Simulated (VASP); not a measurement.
The system is TePb.

```xyz
2
Lattice="0.0000 3.2352 3.2352 3.2352 0.0000 3.2352 3.2352 3.2352 0.0000" Properties=species:S:1:pos:R:3 pbc="T T T"
Pb    0.0000    0.0000    0.0000
Te    3.2352    3.2352    3.2352
```

This cell differs from its parent crystal: strain -1.0%.

Base run:

* Program: VASP 6.6.1
* Functional: HSE06
* Potentials or basis: VASP PAW PBE potentials, release 64 (Pb_d, Te)
* Cutoff: 520 eV
* k mesh: 6 × 6 × 6
* Occupations: gaussian, width 0.01 eV
* Spin: no spin polarisation

Its results: band gap on the k mesh 1.09 eV.

The run is repeated on the same cell with these changes: functional from HSE06 to r2SCAN; further incar settings from ALGO = Normal; EDIFF = 1e-07; NBANDS = 17 to ALGO = Normal; EDIFF = 1e-08. What comes out?

Band gap on the k mesh 1.03 eV.

Caveats: the structure was generated, so it needn't be the stable form of TePb; spin-orbit coupling is left out, which moves the levels of the heavy elements.

A k mesh can miss the band edges.

Of two timed runs behind this (inputs of 2 atoms), the shorter took 35 min of wall time and the longer 3 h, on one MPI rank of Intel Xeon 6975P-C (Granite Rapids) or virtual AMD Turin. Of these: HSE06 single point, 3 h. Launch command: `mpirun -np 1 vasp_std > vasp.out`. The hosts were shared with other jobs.
